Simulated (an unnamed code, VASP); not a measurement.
Lu: VASP beside the unnamed code

INCAR

```
SYSTEM = Lu
  PREC = Accurate
  ENCUT = 600
  EDIFF = 1E-7
  ISMEAR = 0
  SIGMA = 0.1
  LREAL = .False.
  LASPH = .True.
  NELM = 100
  ALGO = Fast
  ISIF = 3
  LWAVE = .False.
  LCHARG = .False.
  GGA = PE
  IBRION = 2
  NSW = 100
  EDIFFG = -0.01
```

The input KPOINTS:

```
regular mesh
0
Gamma
  20 20 20
  0 0 0
```

The input POSCAR:

```
Lu
1.0
    0.0000000000      2.4359809000      2.4359809000
    2.4359809000      0.0000000000      2.4359809000
    2.4359809000      2.4359809000      0.0000000000
Lu
1
Direct
    0.0000000000      0.0000000000      0.0000000000
```

Input for the unnamed code:

```yaml
crystal:
  lattice:
    - [0.0, 2.4359809, 2.4359809]
    - [2.4359809, 0.0, 2.4359809]
    - [2.4359809, 2.4359809, 0.0]
  atoms:
    - { symbol: Lu, position: [0.0, 0.0, 0.0] }
basis:
  ecutwfc: 420
kpoints:
  mp_grid: { grid: [20, 20, 20] }
hamiltonian:
  xc: pbe
scf:
  occupations: { method: gaussian, width: 0.1 }
output:
  forces: true
  stress: true
  eigenvalues: true
relax:
  adjacent_minimum: "off"
  f_tol: 0.01
  max_steps: 80
  cell: { stress_tol: 0.05 }
```

Alike in both runs: task relaxation of cell and atoms; functional PBE; k mesh 20 × 20 × 20; occupations gaussian, width 0.1 eV; no spin polarisation.

|  | VASP | unnamed code |
| --- | --- | --- |
| version | VASP 6.6.1 | unnamed code |
| potentials or method | VASP PAW PBE potentials, release 64 (Lu) | scalar-relativistic, plane waves, PAW |
| plane-wave cutoff (eV) | 600 | 420 |
| valence electrons in the cell | 25 | 25 |

VASP gave:

```
gap on the k mesh at the Fermi level, each at its own relaxed structure (eV)  : none
relaxed volume (Å³/atom)                                                      : 29.13
relaxed length of the cell vector where the two differ most in proportion (Å) : 3.454
```

Task: Estimate the unnamed code's values.

Result: gap on the k mesh at the Fermi level, each at its own relaxed structure (eV): none; relaxed volume (Å³/atom): 28.91; relaxed length of the cell vector where the two differ most in proportion (Å): 3.445.

A gap of «none» marks a metal or a gap that the smearing closes.

Neither program's run includes spin-orbit coupling.

Run times:

|  | VASP | unnamed code |
| --- | --- | --- |
| wall time | not given | 20 s |
| run on | 1 core | 1 thread |
| processor | virtual AMD Turin | Intel Xeon Platinum 8259CL (Skylake/Cascade Lake) |
| launch command | `mpirun -np 1 vasp_std > vasp.out` | `dft run input.yaml --threads 1 --pin off --max-ram 3072MiB --backend cpu --events-out ev --progress --plain --runs-dir out` |

Each time is that of a single run on a host shared with other jobs, which can slow it. The unnamed code's time covers its whole relaxation, of 2 steps. The unnamed code was a development build. These times show the scale of the cost.
